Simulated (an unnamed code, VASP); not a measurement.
Sn4AsSe in VASP and in the unnamed code

```
Sn As Se
1.0
     4.25100    0.00000    0.00000
     0.00000    4.25100    0.00000
     0.00000    0.00000    9.00426
Sn As Se
4 1 1
Direct
  0.50000 0.50000 0.34193
  0.00000 0.00000 0.66597
  0.50000 0.50000 0.98262
  0.00000 0.00000 0.00971
  0.50000 0.50000 0.65189
  0.00000 0.00000 0.34788
```

Change from the starting cell: species swapped into the Ta4SeS type (P4mm, No. 99).

Alike in both runs: functional PBE; k mesh 8 × 8 × 4; occupations gaussian, width 0.1 eV; no spin polarisation.

The unnamed code relaxed the structure, and its values are those at the end. VASP's run is a single point on that final structure, the one shown.

```csv
,VASP,unnamed code
version,VASP 6.6.1,unnamed code
potentials or method,"VASP PAW PBE potentials, release 64 (Sn_d, As, Se)","scalar-relativistic, plane waves, PAW"
plane-wave cutoff (eV),520,420
valence electrons in the cell,67,87
```

```tsv
	VASP	unnamed code	unnamed code less VASP
gap on the k mesh at the Fermi level (eV)	none	none	-
pressure (GPa)	0.0	0.0	+0.01
```

A gap of «none» marks a metal or a gap that the smearing closes. VASP's potentials hold 67 valence electrons a cell and the unnamed code's 87, so a difference there can come from the potentials and not from the codes.

How long it took:

|  | VASP | unnamed code |
| --- | --- | --- |
| wall time | not given | 210 s |
| run on | 1 core | 1 thread |
| processor | virtual AMD Turin | Arm Neoverse V2 |
| launch command | `mpirun -np 1 vasp_std > vasp.out` | `dft run input.yaml --threads 1 --pin off --max-ram 2560MiB --backend cpu --events-out ev --progress --plain --runs-dir out` |

Each run was timed once on a shared host, so it is rough. The unnamed code's time covers its whole relaxation, of 6 steps. The unnamed code was a development build. These times show the scale of the cost.
